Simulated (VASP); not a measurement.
Set up this calculation in VASP 6.6.1, as the native input.

- Task: relaxation of cell and atoms
- Functional: PBE
- Dispersion: D3(BJ)
- Potentials or basis: VASP PAW PBE potentials, release 64 (Bi_d)
- Cutoff: 500 eV
- k mesh: 12 × 12 × 12
- Occupations: fermi-dirac, width 0.15 eV
- Spin: no spin polarisation
- Dipole correction: no
- Further INCAR settings: ALGO = Normal; EDIFF = 1e-07; IBRION = 2; EDIFFG = -0.001; NSW = 80; ISIF = 3

The structure of Bi lies in POSCAR:

```
Bi
1.0
    2.2668170679      1.3087474443      3.8852290363
   -2.2668170679      1.3087474443      3.8852290363
    0.0000000000     -2.6174948887      3.8852290363
Bi
2
Direct
    0.2370962589      0.2370962589      0.2370962589
    0.7629037411      0.7629037411      0.7629037411
```

One way to write it, as run:

INCAR

```
SYSTEM = Bi
PREC = Accurate
ENCUT = 500
EDIFF = 1E-7
ISMEAR = -1
SIGMA = 0.15
LREAL = .FALSE.
LASPH = .TRUE.
NELM = 120
ALGO = Normal
ISIF = 3
LWAVE = .FALSE.
LCHARG = .FALSE.
GGA = PE
IVDW = 12
IBRION = 2
NSW = 80
EDIFFG = -0.001
GGA_COMPAT = .FALSE.
NELMIN = 4
```

KPOINTS

```
Automatic mesh
0
G
  12 12 12
  0 0 0
```

Potentials or basis: VASP PAW PBE potentials, release 64 (Bi_d).

The run is started by

```sh
$ cat potpaw_PBE.64/Bi_d/POTCAR > POTCAR
$ mpirun -np 1 vasp_std > vasp.out
```

Results of the run:

The relaxed volume is 34.42 Å³/atom and the relaxed cell is a = 4.671 Å, b = 4.671 Å, c = 4.671 Å, α = 58.05°, β = 58.05°, γ = 58.05°. The space group after relaxing (to 0.1 Å) is R-3m (No. 166). The energy gained by relaxing is 0.3 meV/atom. The ionic steps are 14, the pressure after relaxing is 0.0 GPa and the band gap on the k mesh is zero (bands 15 and 16 overlap by 0.21 eV). The dispersion energy per atom is -0.464 eV.

Caveat: spin-orbit coupling is left out, which moves the levels of the heavy elements.

Wall time 44 min on 1 thread of Oxide Virtual Turin-like Processor (shared host), peak memory 0.33 GiB.
